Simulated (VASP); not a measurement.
Sb: single point with PBEsol+D4

Sb, a sheet with vacuum:

```
CELL_PARAMETERS angstrom
4.01360 0.00000 0.00000
-2.00680 3.47588 0.00000
0.00000 0.00000 27.10000
ATOMIC_POSITIONS crystal
Sb 0.33333 0.66667 0.25842
Sb 0.66667 0.33333 0.31908
```

- Program: VASP 6.6.1
- Task: single point
- Functional: PBEsol
- Dispersion: D4
- Potentials or basis: VASP PAW PBE potentials, release 64 (Sb)
- Cutoff: 400 eV
- k mesh: 12 × 12 × 1
- Occupations: gaussian, width 0.03 eV
- Spin: no spin polarisation

```
Largest force              : 0.120 eV/Å
Band gap on the k mesh     : 1.08 eV (least direct gap 1.70 eV)
Dispersion energy per atom : -0.134 eV
```

Forces on the atoms (eV/Å):
```
Sb   0.000  0.000 -0.120
Sb   0.000  0.000  0.120
```

Levels at points of the mesh, in eV from the valence-band top:
```
           k point  band 3  band 4  band 5  band 6  band 7  band 8
(0.00, 0.00, 0.00)   -0.91    0.00    0.00    1.70    2.83    2.83
(0.50, 0.00, 0.00)   -3.27   -1.74   -1.71    1.49    2.22    3.55
```

Wall time 2.3 min on 1 thread of Intel(R) Xeon(R) Processor (Emerald Rapids), on a shared host, peak memory 0.35 GiB.

Caveat: the PAW data sets were made with another functional, which shifts forces and pressure a little; spin-orbit coupling is left out, which moves the levels of the heavy elements.
